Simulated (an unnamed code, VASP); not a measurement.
# One calculation of ZrO2, two programs

The input INCAR:

```
SYSTEM = ZrO2
  ALGO = Normal
  EDIFF = 1E-6
  ENCUT = 600
  GGA = PE
  GGA_COMPAT = .False.
  ISIF = 2
  ISMEAR = 0
  LASPH = .True.
  LCHARG = .True.
  LELF = .True.
  LREAL = .False.
  LVHAR = .True.
  LWAVE = .False.
  NBANDS = 19
  NELM = 120
  PREC = Accurate
  SIGMA = 0.05
```

The input KPOINTS:

```
k-points
0
Gamma
  8 8 8
  0 0 0
```

Contents of POSCAR:

```
ZrO2
1.0
    0.0000000000      2.7088430413      2.5002621271
    2.7088430413      0.0000000000      2.5002621271
    2.7088430413      2.7088430413      0.0000000000
Zr O
1 2
Direct
    0.0000000000      0.0000000000      0.0000000000
    0.2500000000      0.2500000000      0.2500000000
    0.7500000000      0.7500000000      0.7500000000
```

Input for the unnamed code:

```yaml
crystal:
  lattice:
    - [0.0, 2.7088430413, 2.5002621271]
    - [2.7088430413, 0.0, 2.5002621271]
    - [2.7088430413, 2.7088430413, 0.0]
  atoms:
    - { symbol: Zr, position: [0.0, 0.0, 0.0] }
    - { symbol: O, position: [0.25, 0.25, 0.25] }
    - { symbol: O, position: [0.75, 0.75, 0.75] }
basis:
  ecutwfc: 520.0
kpoints:
  mp_grid: { grid: [8, 8, 8] }
hamiltonian:
  xc: pbe
scf:
  occupations: { method: gaussian, width: 0.05 }
output:
  forces: true
  stress: true
  eigenvalues: true
```

Alike in both runs: task single point; functional PBE; k mesh 8 × 8 × 8; occupations gaussian, width 0.05 eV; no spin polarisation.

```csv
,VASP,unnamed code
version,VASP 6.6.1,unnamed code
potentials or method,"VASP PAW PBE potentials, release 64 (Zr_sv, O), cutoff 600 eV","scalar-relativistic, plane waves, PAW"
valence electrons in the cell,24,24
```

VASP gave:

* gap on the k mesh at the Fermi level (eV): 2.15
* least direct gap on the mesh (eV): 2.54
* pressure (GPa): -17.5
* traceless stress, the component that is largest in VASP (GPa): 20.01

Which values does the unnamed code return?

gap on the k mesh at the Fermi level (eV): 2.15; least direct gap on the mesh (eV): 2.54; pressure (GPa): -17.5; traceless stress, the component that is largest in VASP (GPa): 20.02.

The functional is the same, so the differences come from potentials, cutoffs and numerics.

Run times:

- unnamed code: 2 s of wall time on 1 thread of an Arm Neoverse V2, started by `dft run input.yaml --threads 1 --pin off --max-ram 2048MiB --backend cpu --events-out ev --progress --plain --runs-dir out`.

Each run was timed once on a host shared with other jobs, which can slow it. A time includes anything else that the run computed. The unnamed code was a development build. These times show the scale of the cost.
